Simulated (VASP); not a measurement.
ZrSe2, 3 atoms in the cell. The cell holds a slab with vacuum, 3 atoms: a = 3.799 Å, b = 3.799 Å, c = 26.329 Å, α = 90.00°, β = 90.00°, γ = 120.00°. 

| Item | Value |
| --- | --- |
| Program | VASP 6.6.1 |
| Task | single point |
| Functional | PBE |
| Potentials or basis | VASP PAW PBE potentials, release 64 (Se, Zr_sv) |
| Cutoff | 400 eV |
| k mesh | 12 × 12 × 1 |
| Occupations | gaussian, width 0.02 eV |
| Spin | no spin polarisation |
| Dipole correction | yes |
| Further INCAR settings | ALGO = Normal; EDIFF = 1e-06; NBANDS = 19; NELMDL = -8 |

Potentials or basis: VASP PAW PBE potentials, release 64 (Se, Zr_sv).

The run is started by

```console
$ cat potpaw_PBE.64/Se/POTCAR potpaw_PBE.64/Zr_sv/POTCAR > POTCAR
$ mpirun -np 1 vasp_std > vasp.out
```

Hardware: 1 thread of Intel Xeon 8481C (shared host).

Question: Estimate the wall time of this run.

Answer: Run time: 4.3 min on 1 thread of Intel Xeon 8481C, on a shared host, peak memory 0.39 GiB. Counts: scf iterations 25, k points 19.
